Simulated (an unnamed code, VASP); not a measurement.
**Be4S: VASP beside the unnamed code**

INCAR

```
SYSTEM = Be4S
PREC = Accurate
ENCUT = 600
EDIFF = 1E-6
ISMEAR = 0
SIGMA = 0.1
LREAL = .FALSE.
LASPH = .TRUE.
NELM = 60
ALGO = Normal
ISIF = 3
LWAVE = .FALSE.
LCHARG = .FALSE.
GGA = PE
IBRION = 2
NSW = 90
EDIFFG = -0.04
```

KPOINTS

```
Automatic mesh
0
G
  6 6 6
  0 0 0
```

POSCAR

```
Be4S
1.0
   -1.8674245800      1.8674245800      3.5308260100
    1.8674245800     -1.8674245800      3.5308260100
    1.8674245800      1.8674245800     -3.5308260100
Be S
4 1
Direct
    0.2450000000      0.2450000000      0.0000000000
    0.7550000000      0.7550000000      0.0000000000
    0.5000000000      0.0000000000      0.5000000000
    0.0000000000      0.5000000000      0.5000000000
    0.0000000000      0.0000000000      0.0000000000
```

Input for the unnamed code:

```yaml
crystal:
  lattice:
    - [-1.86742458, 1.86742458, 3.53082601]
    - [1.86742458, -1.86742458, 3.53082601]
    - [1.86742458, 1.86742458, -3.53082601]
  atoms:
    - { symbol: Be, position: [0.245, 0.245, 0.0] }
    - { symbol: Be, position: [0.755, 0.755, 0.0] }
    - { symbol: Be, position: [0.5, 0.0, 0.5] }
    - { symbol: Be, position: [0.0, 0.5, 0.5] }
    - { symbol: S, position: [0.0, 0.0, 0.0] }
basis:
  ecutwfc: 420
kpoints:
  mp_grid: { grid: [6, 6, 6] }
hamiltonian:
  xc: pbe
scf:
  occupations: { method: gaussian, width: 0.1 }
  lower_state_search: "off"
output:
  forces: true
  stress: true
  eigenvalues: true
relax:
  adjacent_minimum: "off"
  f_tol: 0.04
  max_steps: 70
  cell: { stress_tol: 0.4 }
```

Change from the starting cell: species swapped into the PbF4 type (I4/mmm, No. 139).

Alike in both runs: task relaxation of cell and atoms; functional PBE; k mesh 6 × 6 × 6; occupations gaussian, width 0.1 eV; no spin polarisation.

|  | VASP | unnamed code |
| --- | --- | --- |
| version | VASP 6.6.1 | unnamed code |
| potentials or method | VASP PAW PBE potentials, release 64 (Be, S), cutoff 600 eV | scalar-relativistic, plane waves, PAW |
| valence electrons in the cell | 14 | 14 |

The unnamed code gave:

```
gap on the k mesh at the Fermi level, each at its own relaxed structure (eV) : none
relaxed volume (Å³/atom)                                                     : 11.76
relaxed length of the cell vector where the two differ most in proportion (Å)              : 4.311
```

Task: Which values does VASP return?

Result: gap on the k mesh at the Fermi level, each at its own relaxed structure (eV): none; relaxed volume (Å³/atom): 11.82; relaxed length of the cell vector where the two differ most in proportion (Å): 4.315.

A gap of «none» marks a metal or a gap that the smearing closes.

The k mesh is coarse, so the values compare programs but aren't converged. Noted on VASP's run: the volume moved by over 15 %.

Cost of the runs:

|  | VASP | unnamed code |
| --- | --- | --- |
| wall time | not given | 14 s |
| run on | 1 core | 1 thread |
| processor | Intel Xeon 8259CL | Arm Neoverse V1 |
| launch command | `mpirun -np 1 vasp_std > vasp.out` | `dft run input.yaml --threads 1 --pin off --max-ram 2048MiB --backend cpu --events-out ev --progress --plain --runs-dir out` |

Each time is that of a single run on a shared host, so it is rough. The unnamed code's time covers its whole relaxation, of 9 steps. The unnamed code was a development build. These times show the scale of the cost.
